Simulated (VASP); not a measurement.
# Si12CN16 (a cell with a defect) in VASP: single point with PBE

Aim: the single point of Si12CN16 (a cell with a defect) with PBE.

All numbers are computed with VASP 6.6.1; they aren't measurements. Logs are shortened: lines on timing, memory, paths and dates and some standing lists are left out, and cuts for length are marked.

## Step 1: The cell of the first run

The cell holds a defect, 29 atoms: a = 7.663 Å, b = 7.663 Å, c = 5.852 Å, α = 90.00°, β = 90.00°, γ = 120.00°.

## Step 2: Single point, PBE

File INCAR:

```
  PREC = Accurate
  ENCUT = 520
  EDIFF = 1E-6
  ISMEAR = -1
  SIGMA = 0.01
  LREAL = Auto
  LASPH = T
  NELM = 80
  ALGO = Normal
  ISIF = 2
  LWAVE = F
  LCHARG = F
  GGA = PE
  NBANDS = 86
```

File KPOINTS:

```
Automatic mesh
0
Gamma
  2 2 2
  0.5 0.5 0.5
```

File POSCAR:

```
Si12CN16
1.0
    7.6633883300      0.0000000000      0.0000000000
   -3.8316941700      6.6366889800      0.0000000000
    0.0000000000      0.0000000000      5.8522780000
Si N C
12 16 1
Direct
    0.2351860900      0.8260729600      0.3768233700
    0.4053523300      0.2282807900      0.1276370500
    0.8279476700      0.5946402700      0.1273521800
    0.1808693800      0.4126614900      0.3763438700
    0.5939259100      0.7642669000      0.3755731000
    0.7702187400      0.1809095000      0.1395121600
    0.2305603000      0.8141583100      0.8765989600
    0.4054232900      0.2285082100      0.6292207400
    0.8281549600      0.5946384900      0.6278351400
    0.1433583700      0.3552640100      0.8758170800
    0.5769252400      0.7415902900      0.8755224200
    0.7693258300      0.1807781900      0.6140798100
    0.3376810600      0.6693776800      0.3737396500
    0.6656105800      0.3317964900      0.1318057200
    0.9714317300      0.6745031000      0.3776563900
    0.3060491000      0.9673345600      0.1242408200
    0.6664110100      0.6928353600      0.1277837300
    0.3265304700      0.2946185500      0.3784545700
    0.0280176600      0.3398916000      0.1412393700
    0.6975269500      0.0254500700      0.3762313600
    0.3223306100      0.6490072100      0.8730956800
    0.6656868600      0.3321005500      0.6277450700
    0.9681605900      0.6599672900      0.8776785800
    0.3064072100      0.9676919100      0.6301333300
    0.6659599800      0.6924620100      0.6236323200
    0.3484777100      0.3118128200      0.8783324800
    0.0271614900      0.3404540100      0.6106154900
    0.7401833200      0.0318687600      0.8758538000
   -0.0522341200      0.0629794900     -0.1219484300
```

Potentials or basis: VASP PAW PBE potentials, release 64 (Si, N, C).

Started as:

```bash
> cat potpaw_PBE.64/Si/POTCAR potpaw_PBE.64/N/POTCAR potpaw_PBE.64/C/POTCAR > POTCAR
> mpirun -np 1 vasp_std > vasp.out
```

OUTCAR:

```text
PREC = Accurate
   ENCUT = 520
   EDIFF = 1E-6
   ISMEAR = -1
   LREAL = Auto
   LASPH = T
   NELM = 80
   ISIF = 2
   GGA = PE

 ion  position               nearest neighbor table
   1  0.235  0.826  0.377-  13 1.73  16 1.75  24 1.76  15 1.76   7 2.93   7 2.93   4 2.98   5 3.01
                             2 3.05   8 3.06   3 3.08   9 3.08
   2  0.405  0.228  0.128-  26 1.73  14 1.74  16 1.75  18 1.76   8 2.92   8 2.94   6 2.99  10 3.02
                             3 3.05   1 3.05   4 3.08   7 3.13
   3  0.828  0.595  0.127-  23 1.73  17 1.74  15 1.75  14 1.76   9 2.92   9 2.93   6 2.98   2 3.05
                            11 3.05   7 3.05   5 3.06   1 3.08
   4  0.181  0.413  0.376-  27 1.71  19 1.71  13 1.72  18 1.75  10 2.95  10 2.95   5 2.96   1 2.98
                             6 3.06  12 3.07   2 3.08   8 3.09
   5  0.594  0.764  0.376-  13 1.72  17 1.74  25 1.74  20 1.75  11 2.93  11 2.93   4 2.96   1 3.01
                             3 3.06   9 3.07   6 3.10  12 3.11
   6  0.770  0.181  0.140-  14 1.71  19 1.73  20 1.73  28 1.86  29 2.50  12 2.78  10 2.92   3 2.98
                             2 2.99   4 3.06  12 3.07   5 3.10
   7  0.231  0.814  0.877-  21 1.73  23 1.75  24 1.77  16 1.77   1 2.93   1 2.93  11 2.97   9 3.04
                             3 3.05   8 3.12   2 3.13
   8  0.405  0.229  0.629-  26 1.73  22 1.74  24 1.75  18 1.76   2 2.92   2 2.94  12 2.99  10 3.00
                             9 3.05   1 3.06   4 3.09   7 3.12
   9  0.828  0.595  0.628-  23 1.73  25 1.74  15 1.75  22 1.76   3 2.92   3 2.93  12 2.97  11 3.04
[... 7 lines left out ...]
  13  0.338  0.669  0.374-   4 1.72   5 1.72   1 1.73
  14  0.666  0.332  0.132-   6 1.71   2 1.74   3 1.76
  15  0.971  0.675  0.378-   9 1.75   3 1.75   1 1.76
  16  0.306  0.967  0.124-   2 1.75   1 1.75   7 1.77
  17  0.666  0.693  0.128-   5 1.74   3 1.74  11 1.75
  18  0.327  0.295  0.378-   4 1.75   8 1.76   2 1.76
  19  0.028  0.340  0.141-   4 1.71   6 1.73  10 1.76
  20  0.698  0.025  0.376-   6 1.73  12 1.73   5 1.75
  21  0.322  0.649  0.873-  11 1.71   7 1.73  10 1.97
  22  0.666  0.332  0.628-  12 1.70   8 1.74   9 1.76
  23  0.968  0.660  0.878-   3 1.73   9 1.73   7 1.75
  24  0.306  0.968  0.630-   8 1.75   1 1.76   7 1.77
  25  0.666  0.692  0.624-   5 1.74  11 1.74   9 1.74
  26  0.348  0.312  0.878-   8 1.73   2 1.73  10 1.76
  27  0.027  0.340  0.611-   4 1.71  12 1.73  10 1.76
  28  0.740  0.032  0.876-  29 1.49  12 1.86   6 1.86  11 1.93
  29  0.948  0.063  0.878-  28 1.49  10 1.98   6 2.50  12 2.51

  LATTYP: Found a hexagonal cell.
 ALAT       =     7.6633883300
 C/A-ratio  =     0.7636671597

  Lattice vectors:

 A1 = (   7.6633883300,   0.0000000000,   0.0000000000)
 A2 = (  -3.8316941700,   6.6366889800,   0.0000000000)
 A3 = (   0.0000000000,   0.0000000000,   5.8522780000)

Analysis of symmetry for initial positions (statically):
=====================================================================
 Subroutine PRICEL returns:
 Original cell was already a primitive cell.

 Routine SETGRP: Setting up the symmetry group for a
 hexagonal supercell.

 Subroutine GETGRP returns: Found  1 space group operations
 (whereof  1 operations were pure point group operations)
 out of a pool of 24 trial point group operations.

The static configuration has the point symmetry C_1 .

Analysis of symmetry for dynamics (positions and initial velocities):
=====================================================================
 Subroutine PRICEL returns:
 Original cell was already a primitive cell.

 Routine SETGRP: Setting up the symmetry group for a
 hexagonal supercell.

 Subroutine GETGRP returns: Found  1 space group operations
 (whereof  1 operations were pure point group operations)
 out of a pool of 24 trial point group operations.

The dynamic configuration has the point symmetry C_1 .

 Subroutine INISYM returns: Found  1 space group operations
 (whereof  1 operations are pure point group operations),
 and found     1 'primitive' translations

----------------------------------------------------------------------------------------

                                     Primitive cell

  volume of cell :     297.6441

  direct lattice vectors                    reciprocal lattice vectors
     7.663388330  0.000000000  0.000000000     0.130490582  0.075338772  0.000000000
    -3.831694170  6.636688980  0.000000000     0.000000000  0.150677545  0.000000000
     0.000000000  0.000000000  5.852278000     0.000000000  0.000000000  0.170873632

  length of vectors
     7.663388330  7.663388339  5.852278000     0.150677545  0.150677545  0.170873632

  position of ions in fractional coordinates (direct lattice)
[... 74 lines left out ...]
     0.000000000  0.075338772  0.000000000     0.000000000  0.500000000  0.000000000
     0.000000000  0.000000000  0.085436816     0.000000000  0.000000000  0.500000000

  Length of vectors
     0.075338772  0.075338772  0.085436816

  Shift w.r.t. Gamma in fractional coordinates (k-lattice)
     0.500000000  0.500000000  0.500000000

 Subroutine IBZKPT returns following result:
 ===========================================

 Found     12 irreducible k-points:

 Following reciprocal coordinates:
            Coordinates               Weight
  0.250000  0.250000  0.250000      2.000000
 -0.250000  0.500000  0.250000      2.000000
  0.500000  0.250000  0.250000      2.000000
 -0.250000 -0.250000  0.250000      2.000000
  0.250000  0.500000  0.250000      2.000000
  0.500000 -0.250000  0.250000      2.000000
 -0.250000  0.250000  0.250000      2.000000
 -0.250000  0.000000  0.250000      2.000000
  0.000000 -0.250000  0.250000      2.000000
  0.250000 -0.250000  0.250000      2.000000
  0.250000 -0.000000  0.250000      2.000000
  0.000000  0.250000  0.250000      2.000000
   k-points           NKPTS =     12   k-points in BZ     NKDIM =     12   number of bands    NBANDS=     86
   number of dos      NEDOS =    301   number of ions     NIONS =     29
   total plane-waves  NPLWV = 172800
   dimension x,y,z NGX =    60 NGY =   60 NGZ =   48
   dimension x,y,z NGXF=   120 NGYF=  120 NGZF=   96
   ions per type =              12  16   1
   NGX,Y,Z   is equivalent  to a cutoff of  13.02, 13.02, 13.64 a.u.
   NGXF,Y,Z  is equivalent  to a cutoff of  26.03, 26.03, 27.27 a.u.
 SYSTEM =  unknown system
   PREC   = accura    normal or accurate (medium, high low for compatibility)
   ISTART =      0    job   : 0-new  1-cont  2-samecut
   ICHARG =      2    charge: 1-file 2-atom 10-const
   ISPIN  =      1    spin polarized calculation?
   LNONCOLLINEAR =      F non collinear calculations
   LSORBIT =      F    spin-orbit coupling
   LASPH  =      T    aspherical Exc in radial PAW
   ENCUT  =  520.0 eV  38.22 Ry    6.18 a.u.  14.25 14.25 10.88*2*pi/ulx,y,z
   NELM   =     80;   NELMIN=  2; NELMDL= -5     # of ELM steps
   EDIFF  = 0.1E-05   stopping-criterion for ELM
   LREAL  =      T    real-space projection
   EDIFFG = 0.1E-04   stopping-criterion for IOM
   NSW    =      0    number of steps for IOM
   IBRION =     -1    ionic relax: 0-MD 1-quasi-New 2-CG
   NFREE  =      0    steps in history (QN), initial steepest desc. (CG)
   ISIF   =      2    stress and relaxation
   ISYM   =      2    0-nonsym 1-usesym 2-fastsym
   POTIM  = 0.5000    time-step for ionic-motion
   TEBEG  =    0.0;   TEEND  =   0.0 temperature during run
   PSTRESS=    0.0 pullay stress
   NELECT =     132.0000    total number of electrons
   NUPDOWN=      -1.0000    fix difference up-down
   EMIN   =  10.00;   EMAX   =-10.00  energy-range for DOS
   EFERMI =   0.00;   METHOD = LEGACY
   ISMEAR =    -1;   SIGMA  =   0.01  broadening in eV -4-tet -1-fermi 0-gaus
   EFERMI_NEDOS =   21; number of points for ismear=-14 and -15
   IALGO  =     38    algorithm
   IMIX   =      4    mixing-type and parameters
     AMIX     =   0.40;   BMIX     =  1.00
     AMIX_MAG =   1.60;   BMIX_MAG =  1.00
  volume/ion in A,a.u.               =      10.26        69.26
  Fermi-wavevector in a.u.,A,eV,Ry     =   1.248438  2.359206 21.206013  1.558598
  Thomas-Fermi vector in A             =   2.382525
   LORBIT       =      0    0 simple, 1 ext, 2 COOP (PROOUT), +10 PAW based schemes
   GGA     = PE    functional components
   LHFCALC =     F    Hartree Fock is set to
   AEXX    =    0.0000 exact exchange contribution
   IVDW    =     0    specifies the selected vdW correction
   LEPSILON=     F    determine dielectric tensor
   LRPA    =     F    only Hartree local field effects (RPA)
 non-spin polarized calculation
  energy-cutoff  :      520.00
  volume of cell :      297.64
 maximum number of plane-waves:      8019
 NGX is ok and might be reduce to    60
   NGX = 29   NGY = 29   NGZ = 21

 number of electron     131.9999996 magnetization

 Free energy of the ion-electron system (eV)
  ---------------------------------------------------
  ext. energy  EPLUGINS =         0.00000000
  ---------------------------------------------------
  free energy    TOTEN  =      -230.74306399 eV

  energy without entropy =     -230.74306399  energy(sigma->0) =     -230.74306399

 E-fermi :   8.4975     XC(G=0): -10.9352

 val. band max:        8.2738522064   @ k =   0.2500  -0.2500   0.2500
 cond. band min:       8.7551275202   @ k =   0.5000  -0.2500   0.2500
 fundamental gap:      0.4812753138
 Fermi energy:         8.4974899030

 k-point     1 :       0.2500    0.2500    0.2500
  band No.  band energies     occupation
      1     -11.5483      2.00000
      2     -10.6119      2.00000
      3     -10.2123      2.00000
      4      -9.9207      2.00000
      5      -9.4882      2.00000
      6      -9.1468      2.00000
[... 961 lines left out ...]
     77      12.9426      0.00000
     78      13.1422      0.00000
 [bands above 78 left out]

------------------------ aborting loop because EDIFF is reached ----------------------------------------

  FORCE on cell =-STRESS in cart. coord.  units (eV):
  Direction    XX          YY          ZZ          XY          YZ          ZX
  --------------------------------------------------------------------------------------
  -------------------------------------------------------------------------------------
  Total        7.5857507     -1.0190353      8.5319044     -1.7388394     -0.4121142     -0.1783512
  in kB       40.8330577     -5.4853278     45.9260733     -9.3599346     -2.2183543     -0.9600402
  external PRESSURE =      27.0912677 kB  Pullay stress =       0.0000000 kB

 VOLUME and BASIS-vectors are now :
 -----------------------------------------------------------------------------
  energy-cutoff  :      520.00
  volume of cell :      297.64
      direct lattice vectors                 reciprocal lattice vectors
     7.663388330  0.000000000  0.000000000     0.130490582  0.075338772  0.000000000
    -3.831694170  6.636688980  0.000000000     0.000000000  0.150677545  0.000000000
     0.000000000  0.000000000  5.852278000     0.000000000  0.000000000  0.170873632

 POSITION                                       TOTAL-FORCE (eV/Angst)
 -----------------------------------------------------------------------------------
     -1.36294      5.48239      2.20528        -0.146473     -0.100570      0.027000
      2.23167      1.51503      0.74697        -0.079216      0.061112     -0.035452
      4.06640      3.94644      0.74530         0.038719     -0.019017     -0.038570
     -0.19512      2.73871      2.20247         0.001009     -0.054430      0.050348
      1.62305      5.07220      2.19796         0.023343     -0.051826      0.000974
      5.20930      1.20064      0.81646         0.067788      0.141088      0.020195
[... 21 lines left out ...]
      5.55020      0.21150      5.12574        -0.166630      0.057920      0.046388
      7.02178      0.41798      5.13860         0.229355      0.035551      0.024443
 -----------------------------------------------------------------------------------
    total drift:                                0.003775      0.014341     -0.003266

  FREE ENERGIE OF THE ION-ELECTRON SYSTEM (eV)
  ---------------------------------------------------
  free  energy   TOTEN  =      -230.7430639949 eV

  energy  without entropy=     -230.7430639948  energy(sigma->0) =     -230.74306399
```

It took 14 min on 1 thread of Intel Xeon Platinum 8259CL at 2.50GHz (Skylake/Cascade Lake), shared host; peak memory 0.52 GiB.

What came out:

- Free energy: -230.7431 eV
- Pressure: 2.7 GPa
- Largest force: 0.246 eV/Å
- Band gap on the k mesh: 0.48 eV

Forces in eV/Å, atoms in the order of the input:
```
Si  -0.146 -0.101  0.027
Si  -0.079  0.061 -0.035
Si   0.039 -0.019 -0.039
Si   0.001 -0.054  0.050
Si   0.023 -0.052  0.001
Si   0.068  0.141  0.020
Si  -0.166 -0.077  0.050
Si  -0.048  0.085 -0.006
Si   0.003 -0.026  0.021
Si  -0.002 -0.049 -0.048
Si   0.110 -0.078  0.036
Si   0.171  0.154 -0.087
N   -0.015 -0.015  0.067
N    0.050  0.042 -0.049
N    0.098  0.102 -0.034
N    0.038 -0.091 -0.053
N   -0.092  0.017 -0.010
N    0.047 -0.036 -0.058
N   -0.143 -0.109 -0.011
N   -0.039  0.085  0.063
N   -0.057  0.056  0.108
N   -0.016 -0.001 -0.088
N    0.079  0.092 -0.022
N    0.033 -0.137 -0.031
N   -0.009  0.043  0.063
N    0.092 -0.057 -0.018
N   -0.101 -0.069  0.012
N   -0.167  0.058  0.046
C    0.229  0.036  0.024
```

Levels at points of the mesh, in eV from the valence-band top:
| k point | band 64 | band 65 | band 66 | band 67 | band 68 | band 69 |
| --- | --- | --- | --- | --- | --- | --- |
| (0.25, 0.25, 0.25) | -2.03 | -1.78 | -0.08 | 0.51 | 3.00 | 3.46 |
